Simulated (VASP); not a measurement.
# Ho3N (P3m1) in VASP: further runs

Ho3N is run at these levels: PBE; tasks: single point, relaxation of cell and atoms.

Everything below comes from runs of VASP 6.6.1. Logs are shortened: lines on timing, memory, paths and dates and some standing lists are left out, and cuts for length are marked.

## Step 1: The cell of the first run

It takes space group P3m1 (No. 156, trigonal). Conventional cell: a = 3.592 Å, b = 3.592 Å, c = 9.229 Å, α = 90.00°, β = 90.00°, γ = 120.00°. Ho (site symmetry 3m) has 3 N at 2.23 Å within 2.9 Å. Within 2.9 Å of Ho (site symmetry 3m) lie 1 N at 2.18 Å. Ho (site symmetry 3m) has 12 Ho at 3.52 to 3.98 Å and 3 N at 4.69 Å within 4.7 Å. Within 2.9 Å of N (site symmetry 3m) lie 4 Ho at 2.18 to 2.23 Å.

## Step 2: Single point, PBE

File INCAR:

```
SYSTEM = Ho3N
PREC     = Accurate       ! precision mode
ENCUT    = 600            ! plane-wave cutoff, eV
EDIFF    = 1E-6           ! SCF threshold, eV
ISMEAR   = 0              ! smearing method
SIGMA    = 0.2            ! smearing width, eV
LREAL    = .False.        ! projectors in reciprocal space
LASPH    = .True.         ! aspherical terms in the spheres
NELM     = 200            ! most SCF steps
ALGO     = Normal         ! electronic algorithm
ISIF     = 2              ! what is computed and relaxed
LWAVE    = .False.        ! write WAVECAR
LCHARG   = .True.         ! write CHGCAR
GGA      = PE             ! functional
LELF     = .True.         ! ELF
LVHAR    = .True.       
NBANDS   = 42             ! bands
GGA_COMPAT= .False.      
LMAXMIX  = 6              ! l up to which the mixer works
```

File KPOINTS:

```
Automatic mesh
0
Gamma
  6 6 2
  0 0 0
```

File POSCAR:

```
Ho3N
1.0
    3.5915376835      0.0000000000      0.0000000000
   -1.7957688417      3.1103628726      0.0000000000
    0.0000000000      0.0000000000     18.4589869488
Ho N
6 2
Direct
    0.6666666667      0.3333333333      0.2379297010
    0.6666666667      0.3333333333      0.7379297010
    0.0000000000      1.0000000000      0.4001375245
    0.0000000000      0.0000000000      0.9001375245
    0.3333333333      0.6666666667      0.0540651032
    0.3333333333      0.6666666667      0.5540651032
    0.0000000000      0.0000000000      0.2821834713
    0.0000000000      0.0000000000      0.7821834713
```

Potentials or basis: VASP PAW PBE potentials, release 64 (Ho_3, N), 4f in core.

Command:

```sh
$ cat potpaw_PBE.64/Ho_3/POTCAR potpaw_PBE.64/N/POTCAR > POTCAR
$ mpirun -np 1 vasp_std > vasp.out
```

OUTCAR:

```text
SYSTEM = Ho3N
   PREC = Accurate
   ENCUT = 600
   EDIFF = 1E-6
   ISMEAR = 0
   LREAL = .False.
   LASPH = .True.
   NELM = 200
   ISIF = 2
   GGA = PE

 ion  position               nearest neighbor table
   1  0.667  0.333  0.238-   7 2.23   7 2.23   7 2.23   3 3.64   3 3.64   3 3.64
   2  0.667  0.333  0.738-   8 2.23   8 2.23   8 2.23   4 3.64   4 3.64   4 3.64
   3  0.000  0.000  0.400-   7 2.18   6 3.52   6 3.52   6 3.52   1 3.64   1 3.64   1 3.64
   4  0.000  0.000  0.900-   8 2.18   5 3.52   5 3.52   5 3.52   2 3.64   2 3.64   2 3.64
   5  0.333  0.667  0.054-   4 3.52   4 3.52   4 3.52
   6  0.333  0.667  0.554-   3 3.52   3 3.52   3 3.52
   7  0.000  0.000  0.282-   3 2.18   1 2.23   1 2.23   1 2.23
   8  0.000  0.000  0.782-   4 2.18   2 2.23   2 2.23   2 2.23

  LATTYP: Found a hexagonal cell.
 ALAT       =     3.5915376835
 C/A-ratio  =     5.1395776894

  Lattice vectors:

 A1 = (   3.5915376835,   0.0000000000,   0.0000000000)
 A2 = (  -1.7957688417,   3.1103628726,   0.0000000000)
 A3 = (   0.0000000000,   0.0000000000,  18.4589869488)

Analysis of symmetry for initial positions (statically):
=====================================================================
 Subroutine PRICEL returns following result:

  LATTYP: Found a hexagonal cell.
 ALAT       =     3.5915376835
 C/A-ratio  =     2.5697888447

  Lattice vectors:

 A1 = (   3.5915376835,   0.0000000000,   0.0000000000)
 A2 = (  -1.7957688417,   3.1103628726,   0.0000000000)
 A3 = (   0.0000000000,   0.0000000000,   9.2294934744)

   2 primitive cells build up your supercell.

 Routine SETGRP: Setting up the symmetry group for a
 hexagonal supercell.

 Subroutine GETGRP returns: Found  6 space group operations
 (whereof  6 operations were pure point group operations)
 out of a pool of 24 trial point group operations.

The static configuration has the point symmetry C_3v.

Analysis of symmetry for dynamics (positions and initial velocities):
=====================================================================
 Subroutine PRICEL returns following result:

  LATTYP: Found a hexagonal cell.
 ALAT       =     3.5915376835
 C/A-ratio  =     2.5697888447

  Lattice vectors:

 A1 = (   3.5915376835,   0.0000000000,   0.0000000000)
 A2 = (  -1.7957688417,   3.1103628726,   0.0000000000)
 A3 = (   0.0000000000,   0.0000000000,   9.2294934744)

   2 primitive cells build up your supercell.

 Routine SETGRP: Setting up the symmetry group for a
 hexagonal supercell.

 Subroutine GETGRP returns: Found  6 space group operations
 (whereof  6 operations were pure point group operations)
 out of a pool of 24 trial point group operations.

The dynamic configuration has the point symmetry C_3v.

 Subroutine INISYM returns: Found  6 space group operations
 (whereof  6 operations are pure point group operations),
 and found     2 'primitive' translations

----------------------------------------------------------------------------------------

                                     Primitive cell

  volume of cell :     103.1025

  direct lattice vectors                    reciprocal lattice vectors
     3.591537684  0.000000000  0.000000000     0.278432273  0.160752948  0.000000000
    -1.795768842  3.110362873  0.000000000     0.000000000  0.321505895  0.000000000
     0.000000000  0.000000000  9.229493474     0.000000000  0.000000000  0.108348308

  length of vectors
     3.591537684  3.591537684  9.229493474     0.321505895  0.321505895  0.108348308

  position of ions in fractional coordinates (direct lattice)
     0.666666667  0.333333333  0.475859402
     0.000000000  0.000000000  0.800275049
     0.333333333  0.666666667  0.108130206
     0.000000000  0.000000000  0.564366943

  ion indices of the primitive-cell ions
   primitive index   ion index
                 1           1
                 2           3
                 3           5
                 4           7

----------------------------------------------------------------------------------------

 KPOINTS: Automatic mesh

Automatic generation of k-mesh.
 Grid dimensions read from file:
 generate k-points for:    6    6    2

 Generating k-lattice:

  Cartesian coordinates                     Fractional coordinates (reciprocal lattice)
     0.046405379  0.026792158  0.000000000     0.166666667  0.000000000  0.000000000
     0.000000000  0.053584316  0.000000000     0.000000000  0.166666667  0.000000000
     0.000000000  0.000000000  0.027087077     0.000000000  0.000000000  0.500000000

  Length of vectors
     0.053584316  0.053584316  0.027087077

  Shift w.r.t. Gamma in fractional coordinates (k-lattice)
     0.000000000  0.000000000  0.000000000

 Subroutine IBZKPT returns following result:
 ===========================================

 Found     14 irreducible k-points:

 Following reciprocal coordinates:
            Coordinates               Weight
  0.000000  0.000000  0.000000      1.000000
[... 56 lines left out ...]
   GGA     = PE    functional components
   LHFCALC =     F    Hartree Fock is set to
   AEXX    =    0.0000 exact exchange contribution
   IVDW    =     0    specifies the selected vdW correction
   LEPSILON=     F    determine dielectric tensor
   LRPA    =     F    only Hartree local field effects (RPA)
 non-spin polarized calculation
 Gauss-broadening in eV      SIGMA  =   0.20
  energy-cutoff  :      600.00
  volume of cell :      206.21
 maximum number of plane-waves:      6930
 NGX is ok and might be reduce to    30

 number of electron      63.9999997 magnetization

 Free energy of the ion-electron system (eV)
  ---------------------------------------------------
  ext. energy  EPLUGINS =         0.00000000
  ---------------------------------------------------
  free energy    TOTEN  =       -49.27257231 eV

  energy without entropy =      -49.18123508  energy(sigma->0) =      -49.22690369

 E-fermi :   3.0115     XC(G=0):  -9.7655

 val. band max:        2.9577808740   @ k =   0.3333   0.3333   0.0000
 cond. band min:       3.0200063034   @ k =   0.3333   0.3333   0.5000
 fundamental gap:      0.0622254294
 Fermi energy:         3.0114540096

 k-point     1 :       0.0000    0.0000    0.0000
  band No.  band energies     occupation
      1     -21.2405      2.00000
      2     -21.2142      2.00000
      3     -21.0021      2.00000
      4     -21.0021      2.00000
      5     -21.0020      2.00000
      6     -21.0020      2.00000
[... 34 lines left out ...]
     41       5.1786      0.00000
     42       5.1789      0.00000

 k-point     2 :       0.1667   -0.0000    0.0000
  band No.  band energies     occupation
      1     -21.2121      2.00000
      2     -21.1963      2.00000
      3     -21.1111      2.00000
      4     -21.1080      2.00000
      5     -21.0265      2.00000
      6     -21.0265      2.00000
[... 34 lines left out ...]
     41       5.5441      0.00000
     42       5.6065      0.00000

 k-point     3 :       0.3333   -0.0000    0.0000
  band No.  band energies     occupation
      1     -21.3171      2.00000
      2     -21.3160      2.00000
      3     -21.1618      2.00000
      4     -21.1567      2.00000
      5     -21.0750      2.00000
      6     -21.0749      2.00000
[... 34 lines left out ...]
     41       5.6262      0.00000
     42       5.6795      0.00000

 k-point     4 :       0.5000   -0.0000    0.0000
  band No.  band energies     occupation
      1     -21.4137      2.00000
      2     -21.4129      2.00000
      3     -21.1689      2.00000
      4     -21.1489      2.00000
      5     -21.1194      2.00000
      6     -21.1044      2.00000
[... 394 lines left out ...]
     41       5.5719      0.00000
     42       5.5923      0.00000

 k-point    13 :       0.3333    0.1667    0.5000
  band No.  band energies     occupation
      1     -21.3628      2.00000
      2     -21.3619      2.00000
      3     -21.1588      2.00000
      4     -21.1577      2.00000
      5     -21.1433      2.00000
      6     -21.1367      2.00000
[... 34 lines left out ...]
     41       5.1678      0.00000
     42       5.3491      0.00000

 k-point    14 :       0.3333    0.3333    0.5000
  band No.  band energies     occupation
      1     -21.2979      2.00000
      2     -21.2979      2.00000
      3     -21.2851      2.00000
      4     -21.2851      2.00000
      5     -21.1229      2.00000
      6     -21.1229      2.00000
[... 34 lines left out ...]
     41       5.2554      0.00000
     42       5.2555      0.00000

------------------------ aborting loop because EDIFF is reached ----------------------------------------

  FORCE on cell =-STRESS in cart. coord.  units (eV):
  Direction    XX          YY          ZZ          XY          YZ          ZX
  --------------------------------------------------------------------------------------
  -------------------------------------------------------------------------------------
  Total        1.0036739      1.0036739      1.0166907      0.0000000      0.0000000      0.0000000
  in kB        7.7983703      7.7983703      7.8995089      0.0000000      0.0000000      0.0000000
  external PRESSURE =       7.8320832 kB  Pullay stress =       0.0000000 kB

 VOLUME and BASIS-vectors are now :
 -----------------------------------------------------------------------------
  energy-cutoff  :      600.00
  volume of cell :      206.21
      direct lattice vectors                 reciprocal lattice vectors
     3.591537683  0.000000000  0.000000000     0.278432273  0.160752948  0.000000000
    -1.795768842  3.110362873  0.000000000     0.000000000  0.321505895  0.000000000
     0.000000000  0.000000000 18.458986949     0.000000000  0.000000000  0.054174154

 POSITION                                       TOTAL-FORCE (eV/Angst)
 -----------------------------------------------------------------------------------
      1.79577      1.03679      4.39194         0.000000     -0.000000     -0.115821
      1.79577      1.03679     13.62143        -0.000000     -0.000000     -0.115821
      0.00000      0.00000      7.38613        -0.000000      0.000000      0.113918
      0.00000      0.00000     16.61563        -0.000000      0.000000      0.113918
     -0.00000      2.07358      0.99799        -0.000000     -0.000000      0.012030
     -0.00000      2.07358     10.22748         0.000000     -0.000000      0.012030
      0.00000      0.00000      5.20882        -0.000000      0.000000     -0.010126
      0.00000      0.00000     14.43831        -0.000000      0.000000     -0.010126
 -----------------------------------------------------------------------------------
    total drift:                               -0.000000     -0.000000      0.000936

  FREE ENERGIE OF THE ION-ELECTRON SYSTEM (eV)
  ---------------------------------------------------
  free  energy   TOTEN  =       -49.2725723068 eV

  energy  without entropy=      -49.1812350780  energy(sigma->0) =      -49.22690369
```

Run time: 2.4 min. Hardware: 1 thread of AMD EPYC 9R45 (Zen 5), shared host; peak memory 0.36 GiB.

Results:

```
Free energy            : -49.2726 eV
Pressure               : 0.8 GPa
Largest force          : 0.116 eV/Å
Band gap on the k mesh : zero (bands 32 and 33 overlap by 0.02 eV)
```

Forces in eV/Å, atoms in the order of the input:
```
Ho   0.000  0.000 -0.116
Ho   0.000  0.000 -0.116
Ho   0.000  0.000  0.114
Ho   0.000  0.000  0.114
Ho   0.000  0.000  0.012
Ho   0.000  0.000  0.012
N    0.000  0.000 -0.010
N    0.000  0.000 -0.010
```

Caveat: spin-orbit coupling is left out, which moves the levels of the heavy elements; the 4f electrons are frozen in the core, so they carry no moment and show no levels; the run has no spin polarisation.

## Step 3: Relaxation of cell and atoms, PBE

This run uses another cell than the first one: it holds 4 atoms, not 8.

File INCAR:

```
PREC = Accurate ; ENCUT = 600
EDIFF = 1E-7 ; ISMEAR = 0
SIGMA = 0.2 ; LREAL = F
LASPH = T ; NELM = 200
ALGO = Normal ; ISIF = 3
LWAVE = F ; LCHARG = F
GGA = PE ; IBRION = 2
NSW = 36 ; EDIFFG = -0.08
GGA_COMPAT = F ; NELMIN = 4
LMAXMIX = 6
```

File KPOINTS:

```
Automatic mesh
0
Gamma
  5 5 5
```

File POSCAR:

```
Ho3N
1.0
    5.1501390000      0.0000000000      0.0000000000
   -2.5750695000      4.4601512100      0.0000000000
    0.0000000000      0.0000000000      4.2963940000
Ho N
3 1
Direct
    0.5159168300      0.4840831700      0.2396767000
    0.5159168300      0.0318336700      0.2396767000
    0.9681663300      0.4840831700      0.2396767000
    0.3333333300      0.6666666700      0.7048001500
```

Potentials or basis: VASP PAW PBE potentials, release 64 (Ho_3, N), 4f in core.

Command:

```sh
$ cat potpaw_PBE.64/Ho_3/POTCAR potpaw_PBE.64/N/POTCAR > POTCAR
$ mpirun -np 1 vasp_std > vasp.out
```

Wall time 6.4 min (1 thread of AMD EPYC 9R45 (Zen 5), shared host); peak memory 0.26 GiB.

It converged, with:

| Item | Value |
| --- | --- |
| Free energy | -21.9838 eV |
| Relaxed volume | 29.29 Å³/atom |
| Relaxed cell | a = 6.535 Å, b = 6.535 Å, c = 3.168 Å, α = 90.00°, β = 90.00°, γ = 120.00° |
| Space group after relaxing (to 0.1 Å) | P-6m2 (No. 187) |
| Energy gained by relaxing | 2346.6 meV/atom |
| Ionic steps | 11 |
| Pressure after relaxing | 0.0 GPa |
| Largest force after relaxing | 0.025 eV/Å |
| Band gap on the k mesh | zero (bands 16 and 17 overlap by 0.62 eV) |

Forces in eV/Å, atoms in the order of the input:
```
Ho  -0.022  0.013 -0.003
Ho   0.000 -0.025 -0.003
Ho   0.022  0.013 -0.003
N    0.000  0.000  0.009
```

Stress tensor (GPa, compression positive):
```
-0.15  0.00  0.00
 0.00 -0.15  0.00
 0.00  0.00  0.30
```

The path:
```tsv
step	energy change (eV)	largest force (eV/Å)	pressure (GPa)	volume (Å³)
1	0.0000	9.4107	18.12	98.69
2	-7.0203	5.2823	5.15	133.94
3	-7.7869	2.9041	1.19	122.04
4	-7.7867	3.4485	1.48	124.61
5	-9.0752	0.3938	-4.46	133.29
6	-9.0761	0.3856	-4.48	133.35
7	-9.3356	0.6514	0.64	118.27
8	-9.3363	0.6388	0.40	118.86
9	-9.3814	0.0652	0.02	117.58
10	-9.3827	0.0617	-0.04	117.31
11	-9.3865	0.0253	0.00	117.17
```

Final structure:
```
CELL_PARAMETERS angstrom
6.53507 0.00000 0.00000
-3.26754 5.65954 0.00000
0.00000 0.00000 3.16802
ATOMIC_POSITIONS crystal
Ho 0.49253 0.50747 0.23105
Ho 0.49253 0.98505 0.23105
Ho 0.01495 0.50747 0.23105
N 0.33333 0.66667 0.73068
```

Levels at points of the mesh, in eV from the Fermi level:
```tsv
k point	band 13	band 14	band 15	band 16	band 17	band 18	band 19	band 20
(0.00, 0.00, 0.00)	-3.42	-3.38	-1.45	-0.52	-0.28	-0.28	0.67	0.67
```

Caveat: the volume moved by over 15 % at a fixed basis, so the end points are rough; spin-orbit coupling is left out, which moves the levels of the heavy elements; the 4f electrons are frozen in the core, so they carry no moment and show no levels; the run has no spin polarisation. With open d or f shells a metallic result of PBE can be an artefact of self-interaction; +U or a hybrid may open a gap.

## Step 4: Single point, PBE

This run uses another cell than the first one: it holds 4 atoms, not 8.

File INCAR:

```
SYSTEM = Ho3N
PREC     = Accurate       ! precision mode
ENCUT    = 600            ! plane-wave cutoff, eV
EDIFF    = 1E-6           ! SCF threshold, eV
ISMEAR   = 0              ! smearing method
SIGMA    = 0.1            ! smearing width, eV
LREAL    = .False.        ! projectors in reciprocal space
LASPH    = .True.         ! aspherical terms in the spheres
NELM     = 200            ! most SCF steps
ALGO     = Normal         ! electronic algorithm
ISIF     = 2              ! what is computed and relaxed
LWAVE    = .False.        ! write WAVECAR
LCHARG   = .True.         ! write CHGCAR
GGA      = PE             ! functional
LELF     = .True.         ! ELF
LVHAR    = .True.       
NBANDS   = 24             ! bands
GGA_COMPAT= .False.      
LMAXMIX  = 6              ! l up to which the mixer works
```

File KPOINTS:

```
regular mesh
0
Gamma
  12 12 4
  0 0 0
```

File POSCAR:

```
Ho3N
1.0
    3.5915376835      0.0000000000      0.0000000000
   -1.7957688417      3.1103628726      0.0000000000
    0.0000000000      0.0000000000      9.2294934744
Ho N
3 1
Direct
    0.6666666667      0.3333333333      0.4758594020
    0.0000000000      0.0000000000      0.8002750490
    0.3333333333      0.6666666667      0.1081302064
    0.0000000000      0.0000000000      0.5643669426
```

Command:

```sh
$ cat potpaw_PBE.64/Ho_3/POTCAR potpaw_PBE.64/N/POTCAR > POTCAR
$ mpirun -np 1 vasp_std > vasp.out
```

It took 3 min on 1 thread of AMD EPYC 9R45 (Zen 5), shared host; peak memory 0.33 GiB.

Results (log left out):

* Free energy: -24.6117 eV
* Pressure: 0.7 GPa
* Largest force: 0.116 eV/Å
* Band gap on the k mesh: zero (bands 16 and 17 overlap by 0.11 eV)

Forces on the atoms (eV/Å):
```
Ho   0.000  0.000 -0.116
Ho   0.000  0.000  0.112
Ho   0.000  0.000  0.026
N    0.000  0.000 -0.022
```

Levels at points of the mesh, in eV from the Fermi level:
| k point | band 14 | band 15 | band 16 | band 17 | band 18 | band 19 |
| --- | --- | --- | --- | --- | --- | --- |
| (0.00, 0.00, 0.00) | -3.39 | -2.57 | -0.83 | 1.17 | 1.91 | 1.91 |
| (0.50, 0.00, 0.00) | -1.67 | -1.19 | -0.60 | 0.22 | 0.49 | 1.63 |
| (0.00, 0.00, 0.50) | -3.39 | -3.01 | -0.75 | 1.18 | 1.86 | 1.86 |
| (0.50, 0.00, 0.50) | -1.49 | -1.31 | -0.56 | 0.19 | 0.62 | 1.37 |

Caveat: spin-orbit coupling is left out, which moves the levels of the heavy elements; the 4f electrons are frozen in the core, so they carry no moment and show no levels; the run has no spin polarisation. With open d or f shells a metallic result of PBE can be an artefact of self-interaction; +U or a hybrid may open a gap.

## Step 5: The runs side by side

```csv
task,cell,k mesh,smearing,gap on the mesh (eV),pressure (GPa),largest force (eV/Å)
single point,"a = 3.592, b = 3.592, c = 18.459 Å, angles 90.0, 90.0, 120.0°, 8 atoms, atomic positions A",6 × 6 × 2,gaussian 0.2 eV,none,0.8,0.12
relaxation of cell and atoms,"relaxed from a = 5.150, b = 5.150, c = 4.296 Å, angles 90.0, 90.0, 120.0°, 4 atoms, atomic positions B",5 × 5 × 5,gaussian 0.2 eV,none,0.0,0.03
single point,"a = 3.592, b = 3.592, c = 9.229 Å, angles 90.0, 90.0, 120.0°, 4 atoms, atomic positions C",12 × 12 × 4,gaussian 0.1 eV,none,0.7,0.12
```

Alike in all rows: level PBE; potentials or basis VASP PAW PBE potentials, release 64 (Ho_3, N), 4f in core; no spin polarisation; cutoff (eV) 600.

Caveats: spin-orbit coupling is left out, which moves the levels of the heavy elements; the 4f electrons are frozen in the core, so they carry no moment and show no levels; the run has no spin polarisation; the volume moved by over 15 % at a fixed basis, so the end points are rough (at least some runs).

Total energies depend on the potentials used, so only differences within one code and one set of settings carry meaning.

The gap in the log of VASP goes by the Fermi energy; the results here count the filled bands.